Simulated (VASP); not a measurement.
Set up this calculation in VASP 6.6.1, as the native input.

* Task: single point
* Functional: PBE
* Potentials or basis: VASP PAW PBE potentials, release 64 (Cs_sv, Au)
* Cutoff: 520 eV
* k mesh: 4 × 4 × 4
* Occupations: gaussian, width 0.2 eV
* Spin: no spin polarisation
* Dipole correction: no
* Further INCAR settings: ALGO = Fast; EDIFF = 1e-06; NBANDS = 38

The structure of Cs2Au lies in POSCAR:

```
Cs2Au
1.0
   -5.2622020403      0.0000000000      0.0000000000
    0.0000000000      0.0000000000     -8.8109846352
    0.0000000000     -9.1144012934      0.0000000000
Cs Au
4 2
Direct
    1.0000000000      0.7739352051      0.6666666667
    0.5000000000      0.7739352051      0.1666666667
    0.5000000000      0.2260647949      0.8333333333
    1.0000000000      0.2260647949      0.3333333333
    0.0000000000      1.0000000000      1.0000000000
    0.5000000000      1.0000000000      0.5000000000
```

The input as run:

INCAR

```
SYSTEM = Cs2Au
PREC = Accurate
ENCUT = 520
EDIFF = 1E-6
ISMEAR = 0
SIGMA = 0.2
LREAL = .FALSE.
LASPH = .TRUE.
NELM = 60
ALGO = Fast
ISIF = 2
LWAVE = .FALSE.
LCHARG = .TRUE.
GGA = PE
LELF = .TRUE.
LVHAR = .TRUE.
NBANDS = 38
```

KPOINTS

```
regular mesh
0
G
  4 4 4
  0 0 0
```

Potentials or basis: VASP PAW PBE potentials, release 64 (Cs_sv, Au).

The run is started by

```bash
$ cat potpaw_PBE.64/Cs_sv/POTCAR potpaw_PBE.64/Au/POTCAR > POTCAR
$ mpirun -np 1 vasp_std > vasp.out
```

It gave:

The pressure is 0.0 GPa, the largest force is 0.003 eV/Å and the band gap on the k mesh is zero (bands 29 and 30 overlap by 0.76 eV).

Caveat: spin-orbit coupling is left out, which moves the levels of the heavy elements.

Wall time 6.9 min on 1 thread of Intel(R) Xeon(R) 6975P-C (Granite Rapids) (shared host), peak memory 0.71 GiB.
